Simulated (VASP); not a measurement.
# TmTaSe4 (P6/mmm) in VASP: a series of runs

Runs on TmTaSe4. Level: PBE. Tasks: single point.

Program: VASP 6.6.1. These are calculated values, not measurements. Logs are shortened: lines on timing, memory, paths and dates and some standing lists are left out, and cuts for length are marked.

### Step 1. The cell of the first run

The structure is hexagonal, space group P6/mmm (No. 191). Conventional cell: a = 4.136 Å, b = 4.136 Å, c = 8.599 Å, α = 90.00°, β = 90.00°, γ = 120.00°. Within 4.3 Å of Tm (site symmetry 6/mmm) lie 12 Se at 3.17 Å and 6 Tm at 4.14 Å and 2 Ta at 4.30 Å. Ta (site symmetry 6/mmm) has 12 Se at 3.25 Å and 6 Ta at 4.14 Å and 2 Tm at 4.30 Å within 4.3 Å. Se (site symmetry 3m) has 3 Se at 2.39 Å and 3 Tm at 3.17 Å and 3 Ta at 3.25 Å within 3.3 Å.

The cell was generated, and may not be a known phase.

### Step 2. Single point, PBE

INCAR

```
PREC     = Accurate       # precision mode
ENCUT    = 500            # plane-wave cutoff, eV
EDIFF    = 1E-6           # SCF threshold, eV
ISMEAR   = 0              # smearing method
SIGMA    = 0.1            # smearing width, eV
LREAL    = F              # projectors in reciprocal space
LASPH    = T              # aspherical terms in the spheres
NELM     = 200            # most SCF steps
ALGO     = Normal         # electronic algorithm
ISIF     = 2              # what is computed and relaxed
LWAVE    = F              # write WAVECAR
LCHARG   = F              # write CHGCAR
GGA      = PE             # functional
NBANDS   = 31             # bands
GGA_COMPAT= F            
LMAXMIX  = 6              # l up to which the mixer works
```

KPOINTS

```
Automatic mesh
0
Gamma
  6 6 2
```

POSCAR

```
TmTaSe4
1.0
    4.1364670200      0.0000000000      0.0000000000
   -2.0682335100      3.5822855200      0.0000000000
    0.0000000000      0.0000000000      8.5988900000
Tm Ta Se
1 1 4
Direct
    0.0000000000      0.0000000000      0.5000000000
    0.0000000000      0.0000000000      0.0000000000
    0.3333333300      0.6666666700      0.7432699200
    0.3333333300      0.6666666700      0.2567300800
    0.6666666700      0.3333333300      0.7432699200
    0.6666666700      0.3333333300      0.2567300800
```

Potentials or basis: VASP PAW PBE potentials, release 64 (Tm_3, Ta_pv, Se), 4f in core.

Run with:

```bash
> cat potpaw_PBE.64/Tm_3/POTCAR potpaw_PBE.64/Ta_pv/POTCAR potpaw_PBE.64/Se/POTCAR > POTCAR
> mpirun -np 1 vasp_std > vasp.out
```

OUTCAR:

```text
PREC = Accurate
   ENCUT = 500
   EDIFF = 1E-6
   ISMEAR = 0
   LREAL = F
   LASPH = T
   NELM = 200
   ISIF = 2
   GGA = PE

 ion  position               nearest neighbor table
   1  0.000  0.000  0.500-   3 3.17   4 3.17   5 3.17   6 3.17   3 3.17   4 3.17   5 3.17   6 3.17
                             5 3.17   6 3.17   3 3.17   4 3.17
   2  0.000  0.000  0.000-
   3  0.333  0.667  0.743-   5 2.39   5 2.39   5 2.39   1 3.17   1 3.17   1 3.17
   4  0.333  0.667  0.257-   6 2.39   6 2.39   6 2.39   1 3.17   1 3.17   1 3.17
   5  0.667  0.333  0.743-   3 2.39   3 2.39   3 2.39   1 3.17   1 3.17   1 3.17
   6  0.667  0.333  0.257-   4 2.39   4 2.39   4 2.39   1 3.17   1 3.17   1 3.17

  LATTYP: Found a hexagonal cell.
 ALAT       =     4.1364670200
 C/A-ratio  =     2.0788005703

  Lattice vectors:

 A1 = (   4.1364670200,   0.0000000000,   0.0000000000)
 A2 = (  -2.0682335100,   3.5822855200,   0.0000000000)
 A3 = (   0.0000000000,   0.0000000000,   8.5988900000)

Analysis of symmetry for initial positions (statically):
=====================================================================
 Subroutine PRICEL returns:
 Original cell was already a primitive cell.

 Routine SETGRP: Setting up the symmetry group for a
 hexagonal supercell.

 Subroutine GETGRP returns: Found 24 space group operations
 (whereof 24 operations were pure point group operations)
 out of a pool of 24 trial point group operations.

The static configuration has the point symmetry D_6h.

Analysis of symmetry for dynamics (positions and initial velocities):
=====================================================================
 Subroutine PRICEL returns:
 Original cell was already a primitive cell.

 Routine SETGRP: Setting up the symmetry group for a
 hexagonal supercell.

 Subroutine GETGRP returns: Found 24 space group operations
 (whereof 24 operations were pure point group operations)
 out of a pool of 24 trial point group operations.

The dynamic configuration has the point symmetry D_6h.

 Subroutine INISYM returns: Found 24 space group operations
 (whereof 24 operations are pure point group operations),
 and found     1 'primitive' translations

----------------------------------------------------------------------------------------

                                     Primitive cell

  volume of cell :     127.4184

  direct lattice vectors                    reciprocal lattice vectors
     4.136467020  0.000000000  0.000000000     0.241752199  0.139575697  0.000000000
    -2.068233510  3.582285520  0.000000000     0.000000000  0.279151395  0.000000000
     0.000000000  0.000000000  8.598890000     0.000000000  0.000000000  0.116294080

  length of vectors
     4.136467020  4.136467019  8.598890000     0.279151395  0.279151395  0.116294080

  position of ions in fractional coordinates (direct lattice)
     0.000000000  0.000000000  0.500000000
     0.000000000  0.000000000  0.000000000
     0.333333330  0.666666670  0.743269920
     0.333333330  0.666666670  0.256730080
     0.666666670  0.333333330  0.743269920
     0.666666670  0.333333330  0.256730080

  ion indices of the primitive-cell ions
   primitive index   ion index
                 1           1
                 2           2
                 3           3
                 4           4
                 5           5
                 6           6

----------------------------------------------------------------------------------------

 KPOINTS: Automatic mesh

Automatic generation of k-mesh.
 Grid dimensions read from file:
 generate k-points for:    6    6    2

 Generating k-lattice:

  Cartesian coordinates                     Fractional coordinates (reciprocal lattice)
     0.040292033  0.023262616  0.000000000     0.166666667  0.000000000  0.000000000
     0.000000000  0.046525232  0.000000000     0.000000000  0.166666667  0.000000000
     0.000000000  0.000000000  0.058147040     0.000000000  0.000000000  0.500000000

  Length of vectors
     0.046525232  0.046525232  0.058147040

  Shift w.r.t. Gamma in fractional coordinates (k-lattice)
     0.000000000  0.000000000  0.000000000

 Subroutine IBZKPT returns following result:
 ===========================================

 Found     14 irreducible k-points:

 Following reciprocal coordinates:
            Coordinates               Weight
  0.000000  0.000000  0.000000      1.000000
  0.166667  0.000000  0.000000      6.000000
  0.333333  0.000000  0.000000      6.000000
  0.500000 -0.000000  0.000000      3.000000
  0.166667  0.166667  0.000000      6.000000
  0.333333  0.166667  0.000000     12.000000
  0.333333  0.333333  0.000000      2.000000
  0.000000  0.000000  0.500000      1.000000
  0.166667  0.000000  0.500000      6.000000
  0.333333  0.000000  0.500000      6.000000
  0.500000 -0.000000  0.500000      3.000000
  0.166667  0.166667  0.500000      6.000000
  0.333333  0.166667  0.500000     12.000000
  0.333333  0.333333  0.500000      2.000000
   k-points           NKPTS =     14   k-points in BZ     NKDIM =     14   number of bands    NBANDS=     31
   number of dos      NEDOS =    301   number of ions     NIONS =      6
   total plane-waves  NPLWV =  57600
   dimension x,y,z NGX =    30 NGY =   30 NGZ =   64
   dimension x,y,z NGXF=    60 NGYF=   60 NGZF=  128
   ions per type =               1   1   4
   NGX,Y,Z   is equivalent  to a cutoff of  12.06, 12.06, 12.37 a.u.
   NGXF,Y,Z  is equivalent  to a cutoff of  24.11, 24.11, 24.75 a.u.
 SYSTEM =  unknown system
   PREC   = accura    normal or accurate (medium, high low for compatibility)
   ISTART =      0    job   : 0-new  1-cont  2-samecut
   ICHARG =      2    charge: 1-file 2-atom 10-const
   ISPIN  =      1    spin polarized calculation?
   LNONCOLLINEAR =      F non collinear calculations
   LSORBIT =      F    spin-orbit coupling
   LASPH  =      T    aspherical Exc in radial PAW
   ENCUT  =  500.0 eV  36.75 Ry    6.06 a.u.   7.54  7.54 15.68*2*pi/ulx,y,z
   NELM   =    200;   NELMIN=  2; NELMDL= -5     # of ELM steps
   EDIFF  = 0.1E-05   stopping-criterion for ELM
   LREAL  =      F    real-space projection
   EDIFFG = 0.1E-04   stopping-criterion for IOM
   NSW    =      0    number of steps for IOM
   IBRION =     -1    ionic relax: 0-MD 1-quasi-New 2-CG
   NFREE  =      0    steps in history (QN), initial steepest desc. (CG)
   ISIF   =      2    stress and relaxation
   ISYM   =      2    0-nonsym 1-usesym 2-fastsym
   POTIM  = 0.5000    time-step for ionic-motion
   TEBEG  =    0.0;   TEEND  =   0.0 temperature during run
   PSTRESS=    0.0 pullay stress
   NELECT =      44.0000    total number of electrons
   NUPDOWN=      -1.0000    fix difference up-down
   EMIN   =  10.00;   EMAX   =-10.00  energy-range for DOS
   EFERMI =   0.00;   METHOD = LEGACY
   ISMEAR =     0;   SIGMA  =   0.10  broadening in eV -4-tet -1-fermi 0-gaus
   EFERMI_NEDOS =   21; number of points for ismear=-14 and -15
   IALGO  =     38    algorithm
   IMIX   =      4    mixing-type and parameters
     AMIX     =   0.40;   BMIX     =  1.00
     AMIX_MAG =   1.60;   BMIX_MAG =  1.00
  volume/ion in A,a.u.               =      21.24       143.31
  Fermi-wavevector in a.u.,A,eV,Ry     =   1.148546  2.170437 17.948228  1.319158
  Thomas-Fermi vector in A             =   2.285220
   LORBIT       =      0    0 simple, 1 ext, 2 COOP (PROOUT), +10 PAW based schemes
   GGA     = PE    functional components
   LHFCALC =     F    Hartree Fock is set to
   AEXX    =    0.0000 exact exchange contribution
   IVDW    =     0    specifies the selected vdW correction
   LEPSILON=     F    determine dielectric tensor
   LRPA    =     F    only Hartree local field effects (RPA)
 non-spin polarized calculation
 Gauss-broadening in eV      SIGMA  =   0.10
  energy-cutoff  :      500.00
  volume of cell :      127.42
 maximum number of plane-waves:      3265
   NGX = 15   NGY = 15   NGZ = 31

 number of electron      43.9999992 magnetization

 Free energy of the ion-electron system (eV)
  ---------------------------------------------------
  ext. energy  EPLUGINS =         0.00000000
  ---------------------------------------------------
  free energy    TOTEN  =       -24.12656706 eV

  energy without entropy =      -24.07773980  energy(sigma->0) =      -24.10215343

 E-fermi :   6.3103     XC(G=0): -10.6812

 val. band max:        6.2992872525   @ k =   0.3333   0.1667   0.5000
 cond. band min:       6.3242714871   @ k =   0.5000  -0.0000   0.5000
 fundamental gap:      0.0249842346
 Fermi energy:         6.3103237789

 k-point     1 :       0.0000    0.0000    0.0000
  band No.  band energies     occupation
      1     -29.6203      2.00000
      2     -29.6063      2.00000
      3     -29.6063      2.00000
      4     -20.5456      2.00000
      5     -20.4834      2.00000
      6     -20.4834      2.00000
[... 23 lines left out ...]
     30       7.6299      0.00000
     31       7.6299      0.00000

 k-point     2 :       0.1667    0.0000    0.0000
  band No.  band energies     occupation
      1     -29.6196      2.00000
      2     -29.6110      2.00000
      3     -29.6075      2.00000
      4     -20.5392      2.00000
      5     -20.5053      2.00000
      6     -20.4883      2.00000
[... 23 lines left out ...]
     30       8.0814      0.00000
     31       8.3318      0.00000

 k-point     3 :       0.3333    0.0000    0.0000
  band No.  band energies     occupation
      1     -29.6203      2.00000
      2     -29.6181      2.00000
      3     -29.6099      2.00000
      4     -20.5485      2.00000
      5     -20.5266      2.00000
      6     -20.4982      2.00000
[... 23 lines left out ...]
     30       9.2139      0.00000
     31       9.3388      0.00000

 k-point     4 :       0.5000   -0.0000    0.0000
  band No.  band energies     occupation
      1     -29.6249      2.00000
      2     -29.6173      2.00000
      3     -29.6111      2.00000
      4     -20.5697      2.00000
      5     -20.5204      2.00000
      6     -20.5031      2.00000
[... 23 lines left out ...]
     30       8.6410      0.00000
     31       9.3330      0.00000

 k-point     5 :       0.1667    0.1667    0.0000
  band No.  band energies     occupation
      1     -29.6185      2.00000
      2     -29.6171      2.00000
      3     -29.6102      2.00000
      4     -20.5336      2.00000
      5     -20.5298      2.00000
      6     -20.4999      2.00000
[... 23 lines left out ...]
     30       8.5993      0.00000
     31       8.6810      0.00000
[... 202 lines left out ...]
     30       8.5775      0.00000
     31       9.2045      0.00000

 k-point    12 :       0.1667    0.1667    0.5000
  band No.  band energies     occupation
      1     -29.6185      2.00000
      2     -29.6171      2.00000
      3     -29.6102      2.00000
      4     -20.5336      2.00000
      5     -20.5299      2.00000
      6     -20.4999      2.00000
[... 23 lines left out ...]
     30       8.3968      0.00000
     31       9.4692      0.00000

 k-point    13 :       0.3333    0.1667    0.5000
  band No.  band energies     occupation
      1     -29.6226      2.00000
      2     -29.6173      2.00000
      3     -29.6134      2.00000
      4     -20.5586      2.00000
      5     -20.5205      2.00000
      6     -20.5144      2.00000
[... 23 lines left out ...]
     30       9.0074      0.00000
     31       9.1125      0.00000

 k-point    14 :       0.3333    0.3333    0.5000
  band No.  band energies     occupation
      1     -29.6195      2.00000
      2     -29.6195      2.00000
      3     -29.6169      2.00000
      4     -20.5431      2.00000
      5     -20.5431      2.00000
      6     -20.5174      2.00000
[... 23 lines left out ...]
     30       9.6512      0.00000
     31       9.8492      0.00000

------------------------ aborting loop because EDIFF is reached ----------------------------------------

  FORCE on cell =-STRESS in cart. coord.  units (eV):
  Direction    XX          YY          ZZ          XY          YZ          ZX
  --------------------------------------------------------------------------------------
  -------------------------------------------------------------------------------------
  Total       21.0532061     21.0532061    -10.8949015      0.0000000      0.0000000      0.0000000
  in kB      264.7260422    264.7260420   -136.9940589      0.0000000      0.0000000      0.0000000
  external PRESSURE =     130.8193418 kB  Pullay stress =       0.0000000 kB

 VOLUME and BASIS-vectors are now :
 -----------------------------------------------------------------------------
  energy-cutoff  :      500.00
  volume of cell :      127.42
      direct lattice vectors                 reciprocal lattice vectors
     4.136467020  0.000000000  0.000000000     0.241752199  0.139575697  0.000000000
    -2.068233510  3.582285520  0.000000000     0.000000000  0.279151395  0.000000000
     0.000000000  0.000000000  8.598890000     0.000000000  0.000000000  0.116294080

 POSITION                                       TOTAL-FORCE (eV/Angst)
 -----------------------------------------------------------------------------------
      0.00000      0.00000      4.29945        -0.000000      0.000000     -0.000000
      0.00000      0.00000      0.00000        -0.000000      0.000000     -0.000000
     -0.00000      2.38819      6.39130         0.000000      0.000000      0.306928
     -0.00000      2.38819      2.20759         0.000000      0.000000     -0.306928
      2.06823      1.19410      6.39130        -0.000000     -0.000000      0.306928
      2.06823      1.19410      2.20759        -0.000000     -0.000000     -0.306928
 -----------------------------------------------------------------------------------
    total drift:                               -0.000000      0.000000     -0.000000

  FREE ENERGIE OF THE ION-ELECTRON SYSTEM (eV)
  ---------------------------------------------------
  free  energy   TOTEN  =       -24.1265670572 eV

  energy  without entropy=      -24.0777398050  energy(sigma->0) =      -24.10215343
```

Run time: 62 s. Hardware: 1 thread of Intel Xeon Platinum 8259CL at 2.50GHz (Skylake/Cascade Lake), shared host; peak memory 0.25 GiB.

What came out:

| Quantity | Value |
| --- | --- |
| Free energy | -24.1266 eV |
| Pressure | 13.1 GPa |
| Largest force | 0.307 eV/Å |
| Band gap on the k mesh | zero (bands 22 and 23 overlap by 1.42 eV) |

Forces on the atoms (eV/Å):
```
Tm   0.000  0.000  0.000
Ta   0.000  0.000  0.000
Se   0.000  0.000  0.307
Se   0.000  0.000 -0.307
Se   0.000  0.000  0.307
Se   0.000  0.000 -0.307
```

Caveat: the k points lie up to 0.37 Å⁻¹ apart, too coarse for converged energies and pressures of a metal; spin-orbit coupling is left out, which moves the levels of the heavy elements; the 4f electrons are frozen in the core, so they carry no moment and show no levels; the run has no spin polarisation. With open d or f shells a metallic result of PBE can be an artefact of self-interaction; +U or a hybrid may open a gap.

### Step 3. Single point, PBE

This run uses another cell than the first one, of 20.56 Å³/atom.

INCAR

```
SYSTEM = TmTaSe4
PREC     = Accurate       ! precision mode
ENCUT    = 500            ! plane-wave cutoff, eV
EDIFF    = 1E-6           ! SCF threshold, eV
ISMEAR   = 0              ! smearing method
SIGMA    = 0.1            ! smearing width, eV
LREAL    = .False.        ! projectors in reciprocal space
LASPH    = .True.         ! aspherical terms in the spheres
NELM     = 200            ! most SCF steps
ALGO     = Normal         ! electronic algorithm
ISIF     = 2              ! what is computed and relaxed
LWAVE    = .False.        ! write WAVECAR
LCHARG   = .False.        ! write CHGCAR
GGA      = PE             ! functional
NBANDS   = 31             ! bands
GGA_COMPAT= .False.      
LMAXMIX  = 6              ! l up to which the mixer works
```

KPOINTS

```
Automatic mesh
0
Gamma
  12 12 6
  0 0 0
```

POSCAR

```
TmTaSe4
1.0
    4.7129119679      0.0000000000      0.0000000000
   -2.3564559840      4.0815014900      0.0000000000
    0.0000000000      0.0000000000      6.4142824988
Tm Ta Se
1 1 4
Direct
    0.0000000000      0.0000000000      0.5000000000
    0.0000000000      0.0000000000      0.0000000000
    0.3333333333      0.6666666667      0.7701463905
    0.3333333333      0.6666666667      0.2298536095
    0.6666666667      0.3333333333      0.7701463905
    0.6666666667      0.3333333333      0.2298536095
```

Potentials or basis: VASP PAW PBE potentials, release 64 (Tm_3, Ta_pv, Se), 4f in core.

Run with:

```bash
> cat potpaw_PBE.64/Tm_3/POTCAR potpaw_PBE.64/Ta_pv/POTCAR potpaw_PBE.64/Se/POTCAR > POTCAR
> mpirun -np 1 vasp_std > vasp.out
```

Wall time 4.1 min (1 thread of Intel Xeon Platinum 8259CL at 2.50GHz (Skylake/Cascade Lake), shared host); peak memory 0.42 GiB.

The run converged. Its results:

| Property | Result |
| --- | --- |
| Free energy | -30.5096 eV |
| Pressure | 0.4 GPa |
| Largest force | 0.023 eV/Å |
| Band gap on the k mesh | zero (bands 22 and 23 overlap by 1.19 eV) |

Forces in eV/Å, atoms in the order of the input:
```
Tm   0.000  0.000  0.000
Ta   0.000  0.000  0.000
Se   0.000  0.000  0.023
Se   0.000  0.000 -0.023
Se   0.000  0.000  0.023
Se   0.000  0.000 -0.023
```

Levels at points of the mesh, in eV from the Fermi level:
```
           k point  band 18  band 19  band 20  band 21  band 22  band 23  band 24  band 25  band 26  band 27
(0.00, 0.00, 0.00)    -3.01    -2.22    -2.22    -2.06    -1.37    -0.24    -0.24     1.17     1.73     2.46
(0.50, 0.00, 0.00)    -1.30    -1.07    -0.72    -0.54     0.31     0.42     1.12     1.37     1.40     1.58
(0.00, 0.00, 0.50)    -2.80    -2.67    -2.67    -1.66    -0.46    -0.29     0.66     0.88     0.88     2.24
(0.50, 0.00, 0.50)    -2.62    -1.35    -0.65    -0.47    -0.02     0.15     0.86     1.07     1.66     1.85
```

Caveat: spin-orbit coupling is left out, which moves the levels of the heavy elements; the 4f electrons are frozen in the core, so they carry no moment and show no levels; the run has no spin polarisation. Spin polarisation is off, so any magnetic state and its effect on volume and gap are missing.

(Part 1 of 2 ends here.)

The gap in the log of VASP goes by the Fermi energy; the results here count the filled bands.